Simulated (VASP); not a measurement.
# TiCo2 (Fd-3m) in VASP: single point with PBEsol

Aim: the single point of TiCo2 with PBEsol.

All numbers are computed with VASP 6.6.1; they aren't measurements. Logs are shortened: lines on timing, memory, paths and dates and some standing lists are left out, and cuts for length are marked.

### Step 1. The cell of the first run

It takes space group Fd-3m (No. 227, cubic). Conventional cell: a = 6.553 Å, b = 6.553 Å, c = 6.553 Å, α = 90.00°, β = 90.00°, γ = 90.00°. Ti (site symmetry -43m) has 12 Co at 2.72 Å and 4 Ti at 2.84 Å within 3.6 Å. Co (site symmetry -3m) has 6 Co at 2.32 Å and 6 Ti at 2.72 Å within 3.1 Å.

### Step 2. Single point, PBEsol, collinear spin, ferrimagnetic start

INCAR

```
SYSTEM = TiCo2
  ALGO = Normal
  EDIFF = 1E-7
  ENCUT = 520
  GGA = PS
  ISIF = 2
  ISMEAR = 0
  ISPIN = 2
  LASPH = .True.
  LCHARG = .True.
  LELF = .True.
  LMAXMIX = 4
  LORBIT = 11
  LREAL = .False.
  LVHAR = .True.
  LWAVE = .False.
  MAGMOM = -0.73 -0.73 1.71 1.71 1.71 1.71
  NBANDS = 43
  NELM = 150
  PREC = Accurate
  SIGMA = 0.1
```

KPOINTS

```
k-points
0
Gamma
  10 10 10
  0 0 0
```

POSCAR

```
TiCo2
1.0
    0.0000000000      3.2766029320      3.2766029320
    3.2766029320      0.0000000000      3.2766029320
    3.2766029320      3.2766029320      0.0000000000
Ti Co
2 4
Direct
    0.5000000000      0.5000000000      0.5000000000
    0.7500000000      0.7500000000      0.7500000000
    0.1250000000      0.1250000000      0.1250000000
    0.6250000000      0.1250000000      0.1250000000
    0.1250000000      0.1250000000      0.6250000000
    0.1250000000      0.6250000000      0.1250000000
```

Potentials or basis: VASP PAW PBE potentials, release 64 (Ti_sv, Co).

Run with:

```
$ cat potpaw_PBE.64/Ti_sv/POTCAR potpaw_PBE.64/Co/POTCAR > POTCAR
$ mpirun -np 1 vasp_std > vasp.out
```

OUTCAR:

```text
SYSTEM = TiCo2
   EDIFF = 1E-7
   ENCUT = 520
   GGA = PS
   ISIF = 2
   ISMEAR = 0
   ISPIN = 2
   LASPH = .True.
   LORBIT = 11
   LREAL = .False.
   NELM = 150
   PREC = Accurate

 ion  position               nearest neighbor table
   1  0.500  0.500  0.500-   3 2.72   5 2.72   6 2.72   3 2.72   4 2.72   5 2.72   3 2.72   4 2.72
                             6 2.72   4 2.72   5 2.72   6 2.72   2 2.84   2 2.84   2 2.84   2 2.84
   2  0.750  0.750  0.750-   4 2.72   5 2.72   6 2.72   3 2.72   4 2.72   6 2.72   3 2.72   4 2.72
                             5 2.72   3 2.72   5 2.72   6 2.72   1 2.84   1 2.84   1 2.84   1 2.84
   3  0.125  0.125  0.125-   4 2.32   5 2.32   6 2.32   5 2.32   6 2.32   4 2.32   1 2.72   2 2.72
                             1 2.72   2 2.72   1 2.72   2 2.72
   4  0.625  0.125  0.125-   3 2.32   5 2.32   6 2.32   3 2.32   5 2.32   6 2.32   2 2.72   1 2.72
                             1 2.72   2 2.72   2 2.72   1 2.72
   5  0.125  0.125  0.625-   3 2.32   3 2.32   4 2.32   6 2.32   6 2.32   4 2.32   1 2.72   2 2.72
                             1 2.72   2 2.72   1 2.72   2 2.72
   6  0.125  0.625  0.125-   3 2.32   5 2.32   3 2.32   4 2.32   5 2.32   4 2.32   2 2.72   1 2.72
                             2 2.72   2 2.72   1 2.72   1 2.72

  LATTYP: Found a face centered cubic cell.
 ALAT       =     6.5532058640

  Lattice vectors:

 A1 = (   0.0000000000,   3.2766029320,   3.2766029320)
 A2 = (   3.2766029320,   0.0000000000,   3.2766029320)
 A3 = (   3.2766029320,   3.2766029320,   0.0000000000)

Analysis of symmetry for initial positions (statically):
=====================================================================
 Subroutine PRICEL returns:
 Original cell was already a primitive cell.

 Routine SETGRP: Setting up the symmetry group for a
 face centered cubic supercell.

 Subroutine GETGRP returns: Found 48 space group operations
 (whereof 24 operations were pure point group operations)
 out of a pool of 48 trial point group operations.

The static configuration has the point symmetry T_d .
 The point group associated with its full space group is O_h .

Analysis of symmetry for dynamics (positions and initial velocities):
=====================================================================
 Subroutine PRICEL returns:
 Original cell was already a primitive cell.

 Routine SETGRP: Setting up the symmetry group for a
 face centered cubic supercell.

 Subroutine GETGRP returns: Found 48 space group operations
 (whereof 24 operations were pure point group operations)
 out of a pool of 48 trial point group operations.

The dynamic configuration has the point symmetry T_d .
 The point group associated with its full space group is O_h .

Analysis of structural, dynamic, and magnetic symmetry:
=====================================================================
 Subroutine PRICEL returns:
 Original cell was already a primitive cell.

 Routine SETGRP: Setting up the symmetry group for a
 face centered cubic supercell.

[... 159 lines left out ...]
  free energy    TOTEN  =       -49.74456497 eV

  energy without entropy =      -49.70290790  energy(sigma->0) =      -49.72373643

 E-fermi :  10.6097     XC(G=0): -13.3235

 val. band max:       10.5981330083   @ k =   0.5000   0.4000   0.0000
 cond. band min:      10.6135901962   @ k =   0.5000   0.3000   0.1000
 fundamental gap:      0.0154571879
 Fermi energy:        10.6096522659

 spin component 1

 k-point     1 :       0.0000    0.0000    0.0000
  band No.  band energies     occupation
      1     -46.2342      1.00000
      2     -46.1246      1.00000
      3     -22.6514      1.00000
      4     -22.6514      1.00000
      5     -22.6514      1.00000
      6     -22.4208      1.00000
[... 1069 lines left out ...]
     41      13.8886      0.00000
     42      13.9484      0.00000

 [... further k-points ...]

 spin component 2

 k-point     1 :       0.0000    0.0000    0.0000
  band No.  band energies     occupation
      1     -46.2344      1.00000
      2     -46.1247      1.00000
      3     -22.6516      1.00000
      4     -22.6516      1.00000
      5     -22.6516      1.00000
      6     -22.4209      1.00000
[... 1069 lines left out ...]
     41      13.8886      0.00000
     42      13.9483      0.00000

 [... further k-points ...]

 [bands above 42 left out]

------------------------ aborting loop because EDIFF is reached ----------------------------------------

  FORCE on cell =-STRESS in cart. coord.  units (eV):
  Direction    XX          YY          ZZ          XY          YZ          ZX
  --------------------------------------------------------------------------------------
  -------------------------------------------------------------------------------------
  Total       -0.3250102     -0.3250102     -0.3250102      0.0000000      0.0000000     -0.0000000
  in kB       -7.4012680     -7.4012680     -7.4012680      0.0000000      0.0000000     -0.0000000
  external PRESSURE =      -7.4012680 kB  Pullay stress =       0.0000000 kB

 VOLUME and BASIS-vectors are now :
 -----------------------------------------------------------------------------
  energy-cutoff  :      520.00
  volume of cell :       70.36
      direct lattice vectors                 reciprocal lattice vectors
     0.000000000  3.276602932  3.276602932    -0.152597068  0.152597068  0.152597068
     3.276602932  0.000000000  3.276602932     0.152597068 -0.152597068  0.152597068
     3.276602932  3.276602932  0.000000000     0.152597068  0.152597068 -0.152597068

 POSITION                                       TOTAL-FORCE (eV/Angst)
 -----------------------------------------------------------------------------------
      3.27660      3.27660      3.27660        -0.000000     -0.000000     -0.000000
      4.91490      4.91490      4.91490         0.000000      0.000000      0.000000
      0.81915      0.81915      0.81915        -0.000000     -0.000000      0.000000
      0.81915      2.45745      2.45745        -0.000000     -0.000000      0.000000
      2.45745      2.45745      0.81915        -0.000000     -0.000000      0.000000
      2.45745      0.81915      2.45745        -0.000000     -0.000000      0.000000
 -----------------------------------------------------------------------------------
    total drift:                                0.000000      0.000000      0.000000

  FREE ENERGIE OF THE ION-ELECTRON SYSTEM (eV)
  ---------------------------------------------------
  free  energy   TOTEN  =       -49.7445649655 eV

  energy  without entropy=      -49.7029078975  energy(sigma->0) =      -49.72373643

 total charge

# of ion       s       p       d       tot
------------------------------------------
    1        2.230   6.167   1.865  10.261
    2        2.230   6.167   1.865  10.261
    3        0.566   0.610   7.353   8.529
    4        0.566   0.610   7.353   8.529
    5        0.566   0.610   7.353   8.529
    6        0.566   0.610   7.353   8.529
--------------------------------------------------
tot          6.723  14.773  33.142  54.639

 magnetization (x)

# of ion       s       p       d       tot
------------------------------------------
    1       -0.000  -0.000  -0.000  -0.000
    2       -0.000  -0.000  -0.000  -0.000
    3        0.000  -0.000   0.000   0.000
    4        0.000  -0.000   0.000   0.000
    5        0.000  -0.000   0.000   0.000
    6        0.000  -0.000   0.000   0.000
--------------------------------------------------
tot         -0.000  -0.000   0.001   0.001
```

OSZICAR:

```text
N       E                     dE             d eps       ncg     rms          rms(c)
DAV:   1     0.600249304058E+03    0.60025E+03   -0.26669E+04  8084   0.186E+03
DAV:   2     0.141947828591E+02   -0.58605E+03   -0.56261E+03  8084   0.461E+02
[... 15 lines left out ...]
DAV:  18    -0.497445295639E+02   -0.15084E-03   -0.18489E-03 11743   0.348E-01    0.267E-02
DAV:  19    -0.497445609593E+02   -0.31395E-04   -0.59362E-04 11519   0.191E-01    0.942E-03
DAV:  20    -0.497445642059E+02   -0.32467E-05   -0.53476E-05  9819   0.495E-02    0.469E-03
DAV:  21    -0.497445648633E+02   -0.65734E-06   -0.31937E-05  8643   0.521E-02    0.223E-03
DAV:  22    -0.497445649709E+02   -0.10766E-06   -0.12212E-06  8075   0.864E-03    0.197E-03
DAV:  23    -0.497445649655E+02    0.54060E-08   -0.64156E-08  4160   0.215E-03
   1 F= -.49744565E+02 E0= -.49723736E+02  d E =-.416571E-01  mag=     0.0006
```

stdout:

```text
POSCAR found type information on POSCAR TiCo
 POSCAR found :  2 types and       6 ions
 scaLAPACK will be used
 -----------------------------------------------------------------------------
|                                                                             |
|                                                                             |
|     You enforced a specific xc type in the INCAR file but a different       |
|     I HOPE YOU KNOW WHAT YOU ARE DOING!                                     |
|                                                                             |
 -----------------------------------------------------------------------------

 LDA part: xc-table for (Slater+PW92), standard interpolation
 POSCAR, INCAR and KPOINTS ok, starting setup
 FFT: planning ... GRIDC
 FFT: planning ... GRID_SOFT
 FFT: planning ... GRID
 WAVECAR not read
 entering main loop
```

Run time: 17 min. Hardware: 1 thread of AMD EPYC 7R43 (Zen 3), shared host; peak memory 0.34 GiB.

What came out:

```
Free energy                                           : -49.7446 eV
Pressure                                              : -0.7 GPa
Band gap on the k mesh                                : zero (filled and empty bands overlap)
Net moment                                            : 0.00 μB per cell
Valence electrons inside the program's atomic spheres : Ti 10.26; Co 8.53
```

Levels at points of the mesh, in eV from the Fermi level:
Spin up:
```tsv
k point	band 26	band 27	band 28	band 29	band 30	band 31	band 32	band 33	band 34	band 35
(0.00, 0.00, 0.00)	-0.75	-0.65	-0.65	-0.57	-0.57	-0.57	0.85	0.85	0.85	1.04
(0.50, 0.00, 0.00)	-0.69	-0.63	-0.38	-0.38	0.13	0.13	0.57	0.57	0.85	0.93
(0.50, 0.50, 0.00)	-1.82	-0.58	-0.58	-0.54	-0.54	-0.03	-0.03	0.92	0.92	1.64
```
Spin down:
```
           k point  band 26  band 27  band 28  band 29  band 30  band 31  band 32  band 33  band 34  band 35
(0.00, 0.00, 0.00)    -0.75    -0.65    -0.65    -0.57    -0.57    -0.57     0.85     0.85     0.85     1.04
(0.50, 0.00, 0.00)    -0.69    -0.63    -0.38    -0.38     0.13     0.13     0.57     0.57     0.85     0.93
(0.50, 0.50, 0.00)    -1.82    -0.58    -0.58    -0.54    -0.54    -0.03    -0.03     0.92     0.92     1.64
```

Caveat: the moments typed at the start vanished in this run; the PAW data sets were made with another functional, which shifts forces and pressure a little.
